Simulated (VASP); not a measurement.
CoSi2, 3 atoms in the cell. The typed cell holds 3 atoms: a = 3.790 Å, b = 3.790 Å, c = 3.790 Å, α = 60.01°, β = 60.00°, γ = 60.00°. 

| Quantity | Value |
| --- | --- |
| Program | VASP 6.6.1 |
| Task | single point |
| Functional | PBE |
| Potentials or basis | VASP PAW PBE potentials, release 64 (Co, Si) |
| Cutoff | 600 eV |
| k mesh | 12 × 12 × 12 |
| Occupations | gaussian, width 0.15 eV |
| Spin | no spin polarisation |
| Dipole correction | no |
| Further INCAR settings | ALGO = Normal; EDIFF = 1e-06; NBANDS = 16 |

Potentials or basis: VASP PAW PBE potentials, release 64 (Co, Si).

Command:

```sh
$ cat potpaw_PBE.64/Co/POTCAR potpaw_PBE.64/Si/POTCAR > POTCAR
$ mpirun -np 1 vasp_std > vasp.out
```

Hardware: 1 thread of Oxide Virtual Turin-like Processor, with other jobs on the host.

Q: How long does it take, and how much memory?

A: It took 9.7 min on 1 thread of Oxide Virtual Turin-like Processor, on a shared host, peak memory 0.67 GiB. Counts: scf iterations 14, k points 868.
